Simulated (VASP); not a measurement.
# AlCo (NiAs type) (P6_3/mmc) in VASP: single point with PBE

Aim: the single point of AlCo (NiAs type) with PBE.

All numbers are computed with VASP 6.6.1; they aren't measurements. Logs are shortened: lines on timing, memory, paths and dates and some standing lists are left out, and cuts for length are marked.

## 1. The cell of the first run

Symmetry: P6_3/mmc, No. 194, hexagonal system. The conventional cell has a = 2.440 Å, b = 2.440 Å, c = 7.047 Å, α = 90.00°, β = 90.00°, γ = 120.00°. Within 3.0 Å of Co (site symmetry -3m) lie 6 Al at 2.26 Å and 6 Co at 2.44 Å. Within 3.0 Å of Al (site symmetry -6m2) lie 6 Co at 2.26 Å and 6 Al at 2.44 Å.

## 2. Single point, PBE

File INCAR:

```
SYSTEM = AlCo
ALGO = Normal
EDIFF = 1E-6
ENCUT = 690
GGA = PE
GGA_COMPAT = .False.
ISIF = 2
ISMEAR = -1
LASPH = .True.
LCHARG = .False.
LREAL = .False.
LWAVE = .False.
NBANDS = 28
NELM = 120
PREC = Accurate
SIGMA = 0.08
```

File KPOINTS:

```
k-points
0
Gamma
  12 12 7
  0 0 0
```

File POSCAR:

```
AlCo
1.0
    2.4403736197      0.0000000000      0.0000000000
   -1.2201868099      2.1134255494      0.0000000000
    0.0000000000      0.0000000000      7.0472211633
Co Al
2 2
Direct
    0.0000000000      0.0000000000      0.0000000000
    0.0000000000      0.0000000000      0.5000000000
    0.3333333333      0.6666666667      0.2500000000
    0.6666666667      0.3333333333      0.7500000000
```

Potentials or basis: VASP PAW PBE potentials, release 64 (Co_sv, Al).

Launch:

```bash
$ cat potpaw_PBE.64/Co_sv/POTCAR potpaw_PBE.64/Al/POTCAR > POTCAR
$ mpirun -np 1 vasp_std > vasp.out
```

OUTCAR:

```text
SYSTEM = AlCo
   EDIFF = 1E-6
   ENCUT = 690
   GGA = PE
   ISIF = 2
   ISMEAR = -1
   LASPH = .True.
   LREAL = .False.
   NELM = 120
   PREC = Accurate

 ion  position               nearest neighbor table
   1  0.000  0.000  0.000-   3 2.26   4 2.26   4 2.26   3 2.26   4 2.26   3 2.26
   2  0.000  0.000  0.500-   3 2.26   4 2.26   4 2.26   3 2.26   4 2.26   3 2.26
   3  0.333  0.667  0.250-   1 2.26   2 2.26   1 2.26   2 2.26   1 2.26   2 2.26
   4  0.667  0.333  0.750-   1 2.26   2 2.26   1 2.26   2 2.26   1 2.26   2 2.26

  LATTYP: Found a hexagonal cell.
 ALAT       =     2.4403736197
 C/A-ratio  =     2.8877632123

  Lattice vectors:

 A1 = (   2.4403736197,   0.0000000000,   0.0000000000)
 A2 = (  -1.2201868099,   2.1134255494,   0.0000000000)
 A3 = (   0.0000000000,   0.0000000000,   7.0472211633)

Analysis of symmetry for initial positions (statically):
=====================================================================
 Subroutine PRICEL returns:
 Original cell was already a primitive cell.

 Routine SETGRP: Setting up the symmetry group for a
 hexagonal supercell.

 Subroutine GETGRP returns: Found 24 space group operations
 (whereof 12 operations were pure point group operations)
 out of a pool of 24 trial point group operations.

The static configuration has the point symmetry D_3d.
 The point group associated with its full space group is D_6h.

Analysis of symmetry for dynamics (positions and initial velocities):
=====================================================================
 Subroutine PRICEL returns:
 Original cell was already a primitive cell.

 Routine SETGRP: Setting up the symmetry group for a
 hexagonal supercell.

 Subroutine GETGRP returns: Found 24 space group operations
 (whereof 12 operations were pure point group operations)
 out of a pool of 24 trial point group operations.

The dynamic configuration has the point symmetry D_3d.
 The point group associated with its full space group is D_6h.

 Subroutine INISYM returns: Found 24 space group operations
 (whereof 12 operations are pure point group operations),
 and found     1 'primitive' translations

----------------------------------------------------------------------------------------

                                     Primitive cell

  volume of cell :      36.3464

  direct lattice vectors                    reciprocal lattice vectors
     2.440373620  0.000000000  0.000000000     0.409773320  0.236582737  0.000000000
    -1.220186810  2.113425549  0.000000000     0.000000000  0.473165473  0.000000000
     0.000000000  0.000000000  7.047221163     0.000000000  0.000000000  0.141899903

  length of vectors
     2.440373620  2.440373620  7.047221163     0.473165473  0.473165473  0.141899903

  position of ions in fractional coordinates (direct lattice)
     0.000000000  0.000000000  0.000000000
     0.000000000  0.000000000  0.500000000
     0.333333333  0.666666667  0.250000000
     0.666666667  0.333333333  0.750000000

  ion indices of the primitive-cell ions
   primitive index   ion index
                 1           1
                 2           2
                 3           3
                 4           4

----------------------------------------------------------------------------------------

 KPOINTS: k-points

Automatic generation of k-mesh.
 Grid dimensions read from file:
 generate k-points for:   12   12    7

 Generating k-lattice:

  Cartesian coordinates                     Fractional coordinates (reciprocal lattice)
     0.034147777  0.019715228  0.000000000     0.083333333  0.000000000  0.000000000
     0.000000000  0.039430456  0.000000000     0.000000000  0.083333333  0.000000000
     0.000000000  0.000000000  0.020271415     0.000000000  0.000000000  0.142857143

  Length of vectors
     0.039430456  0.039430456  0.020271415

  Shift w.r.t. Gamma in fractional coordinates (k-lattice)
     0.000000000  0.000000000  0.000000000

 Subroutine IBZKPT returns following result:
 ===========================================

 Found     76 irreducible k-points:

 Following reciprocal coordinates:
            Coordinates               Weight
  0.000000  0.000000  0.000000      1.000000
  0.083333  0.000000  0.000000      6.000000
  0.166667 -0.000000  0.000000      6.000000
  0.250000  0.000000  0.000000      6.000000
  0.333333 -0.000000  0.000000      6.000000
  0.416667  0.000000  0.000000      6.000000
[... 16 lines left out ...]
  0.250000  0.000000  0.142857     12.000000
  0.333333 -0.000000  0.142857     12.000000
 [... further k-points ...]
   k-points           NKPTS =     76   k-points in BZ     NKDIM =     76   number of bands    NBANDS=     28
   number of dos      NEDOS =    301   number of ions     NIONS =      4
   total plane-waves  NPLWV =  34560
   dimension x,y,z NGX =    24 NGY =   24 NGZ =   60
   dimension x,y,z NGXF=    48 NGYF=   48 NGZF=  120
   ions per type =               2   2
   NGX,Y,Z   is equivalent  to a cutoff of  16.35, 16.35, 14.15 a.u.
   NGXF,Y,Z  is equivalent  to a cutoff of  32.70, 32.70, 28.31 a.u.
 SYSTEM =  AlCo
   PREC   = accura    normal or accurate (medium, high low for compatibility)
   ISTART =      0    job   : 0-new  1-cont  2-samecut
   ICHARG =      2    charge: 1-file 2-atom 10-const
   ISPIN  =      1    spin polarized calculation?
   LNONCOLLINEAR =      F non collinear calculations
   LSORBIT =      F    spin-orbit coupling
   LASPH  =      T    aspherical Exc in radial PAW
   ENCUT  =  690.0 eV  50.71 Ry    7.12 a.u.   5.23  5.23 15.09*2*pi/ulx,y,z
   NELM   =    120;   NELMIN=  2; NELMDL= -5     # of ELM steps
   EDIFF  = 0.1E-05   stopping-criterion for ELM
   LREAL  =      F    real-space projection
   EDIFFG = 0.1E-04   stopping-criterion for IOM
   NSW    =      0    number of steps for IOM
   IBRION =     -1    ionic relax: 0-MD 1-quasi-New 2-CG
   NFREE  =      0    steps in history (QN), initial steepest desc. (CG)
   ISIF   =      2    stress and relaxation
   ISYM   =      2    0-nonsym 1-usesym 2-fastsym
   POTIM  = 0.5000    time-step for ionic-motion
   TEBEG  =    0.0;   TEEND  =   0.0 temperature during run
   PSTRESS=    0.0 pullay stress
   NELECT =      40.0000    total number of electrons
   NUPDOWN=      -1.0000    fix difference up-down
   EMIN   =  10.00;   EMAX   =-10.00  energy-range for DOS
   EFERMI =   0.00;   METHOD = LEGACY
   ISMEAR =    -1;   SIGMA  =   0.08  broadening in eV -4-tet -1-fermi 0-gaus
   EFERMI_NEDOS =   21; number of points for ismear=-14 and -15
   IALGO  =     38    algorithm
   IMIX   =      4    mixing-type and parameters
     AMIX     =   0.40;   BMIX     =  1.00
     AMIX_MAG =   1.60;   BMIX_MAG =  1.00
  volume/ion in A,a.u.               =       9.09        61.32
  Fermi-wavevector in a.u.,A,eV,Ry     =   1.690212  3.194037 38.869336  2.856816
  Thomas-Fermi vector in A             =   2.772199
   LORBIT       =      0    0 simple, 1 ext, 2 COOP (PROOUT), +10 PAW based schemes
   GGA     = PE    functional components
   LHFCALC =     F    Hartree Fock is set to
   AEXX    =    0.0000 exact exchange contribution
   IVDW    =     0    specifies the selected vdW correction
   LEPSILON=     F    determine dielectric tensor
   LRPA    =     F    only Hartree local field effects (RPA)
 non-spin polarized calculation
  energy-cutoff  :      690.00
  volume of cell :       36.35
 maximum number of plane-waves:      1514
 NGX is ok and might be reduce to    24
   NGX = 11   NGY = 11   NGZ = 31

 number of electron      39.9999985 magnetization

 Free energy of the ion-electron system (eV)
  ---------------------------------------------------
  ext. energy  EPLUGINS =         0.00000000
  ---------------------------------------------------
  free energy    TOTEN  =       -20.35493918 eV

  energy without entropy =      -20.29843243  energy(sigma->0) =      -20.32668580

 E-fermi :  15.1423     XC(G=0): -13.7871

 val. band max:       15.1262045222   @ k =   0.1667   0.0833   0.4286
 cond. band min:      15.1666516143   @ k =   0.4167   0.0833   0.4286
 fundamental gap:      0.0404470921
 Fermi energy:        15.1423095745

 k-point     1 :       0.0000    0.0000    0.0000
  band No.  band energies     occupation
      1     -79.9290      2.00000
      2     -79.9287      2.00000
      3     -43.1735      2.00000
      4     -43.1668      2.00000
      5     -43.1199      2.00000
      6     -43.1199      2.00000
[... 20 lines left out ...]
     27      32.0917      0.00000
     28      32.0943      0.00000

 k-point     2 :       0.0833    0.0000    0.0000
  band No.  band energies     occupation
      1     -79.9257      2.00000
      2     -79.9254      2.00000
      3     -43.1700      2.00000
      4     -43.1638      2.00000
      5     -43.1415      2.00000
      6     -43.1415      2.00000
[... 20 lines left out ...]
     27      30.0346      0.00000
     28      31.5011      0.00000

 k-point     3 :       0.1667   -0.0000    0.0000
  band No.  band energies     occupation
      1     -79.9167      2.00000
      2     -79.9164      2.00000
      3     -43.2009      2.00000
      4     -43.2008      2.00000
      5     -43.1608      2.00000
      6     -43.1552      2.00000
[... 20 lines left out ...]
     27      28.8164      0.00000
     28      30.6302      0.00000

 k-point     4 :       0.2500    0.0000    0.0000
  band No.  band energies     occupation
      1     -79.9043      2.00000
      2     -79.9041      2.00000
      3     -43.2816      2.00000
      4     -43.2810      2.00000
      5     -43.1586      2.00000
      6     -43.1584      2.00000
[... 578 lines left out ...]
     27      28.8809      0.00000
     28      30.4775      0.00000

 k-point    23 :       0.2500    0.0000    0.1429
  band No.  band energies     occupation
      1     -79.9043      2.00000
      2     -79.9041      2.00000
      3     -43.2816      2.00000
      4     -43.2811      2.00000
      5     -43.1586      2.00000
      6     -43.1584      2.00000
[... 20 lines left out ...]
     27      27.6857      0.00000
     28      27.7303      0.00000

 k-point    24 :       0.3333   -0.0000    0.1429
  band No.  band energies     occupation
      1     -79.8920      2.00000
      2     -79.8918      2.00000
      3     -43.3618      2.00000
      4     -43.3609      2.00000
      5     -43.1779      2.00000
      6     -43.1777      2.00000
[... 20 lines left out ...]
     27      26.6941      0.00000
     28      27.5376      0.00000

 [... further k-points ...]

------------------------ aborting loop because EDIFF is reached ----------------------------------------

  FORCE on cell =-STRESS in cart. coord.  units (eV):
  Direction    XX          YY          ZZ          XY          YZ          ZX
  --------------------------------------------------------------------------------------
  -------------------------------------------------------------------------------------
  Total       19.9905545     19.9905545     19.9997214     -0.0000000     -0.0000000      0.0000000
  in kB      881.1995082    881.1995082    881.6035928     -0.0000000     -0.0000000      0.0000000
  external PRESSURE =     881.3342030 kB  Pullay stress =       0.0000000 kB

 VOLUME and BASIS-vectors are now :
 -----------------------------------------------------------------------------
  energy-cutoff  :      690.00
  volume of cell :       36.35
      direct lattice vectors                 reciprocal lattice vectors
     2.440373620  0.000000000  0.000000000     0.409773320  0.236582737  0.000000000
    -1.220186810  2.113425549  0.000000000     0.000000000  0.473165473  0.000000000
     0.000000000  0.000000000  7.047221163     0.000000000  0.000000000  0.141899903

 POSITION                                       TOTAL-FORCE (eV/Angst)
 -----------------------------------------------------------------------------------
      0.00000      0.00000      0.00000         0.000000      0.000000      0.000000
      0.00000      0.00000      3.52361         0.000000      0.000000      0.000000
     -0.00000      1.40895      1.76181        -0.000000     -0.000000     -0.000000
      1.22019      0.70448      5.28542         0.000000     -0.000000      0.000000
 -----------------------------------------------------------------------------------
    total drift:                               -0.000000      0.000000      0.000000

  FREE ENERGIE OF THE ION-ELECTRON SYSTEM (eV)
  ---------------------------------------------------
  free  energy   TOTEN  =       -20.3549391796 eV

  energy  without entropy=      -20.2984324260  energy(sigma->0) =      -20.32668580
```

Wall time 97 s (1 thread of Intel Xeon Platinum 8259CL at 2.50GHz (Skylake/Cascade Lake), shared host); peak memory 0.24 GiB.

What came out:

| Quantity | Value |
| --- | --- |
| Free energy | -20.3549 eV |
| Pressure | 88.1 GPa |
| Band gap on the k mesh | zero (bands 20 and 21 overlap by 2.29 eV) |

Levels at points of the mesh, in eV from the Fermi level:
```tsv
k point	band 16	band 17	band 18	band 19	band 20	band 21	band 22	band 23	band 24	band 25
(0.00, 0.00, 0.00)	-2.07	-2.07	-1.93	-0.90	-0.90	-0.77	-0.77	4.56	10.73	15.52
(0.50, 0.00, 0.00)	-1.85	-1.52	-1.37	-1.17	0.25	0.25	1.81	3.22	4.97	5.48
```

Caveat: the cell stands under pressure; the run has no spin polarisation. Spin polarisation is off, so any magnetic state and its effect on volume and gap are missing.

The gap in the log of VASP goes by the Fermi energy; the results here count the filled bands.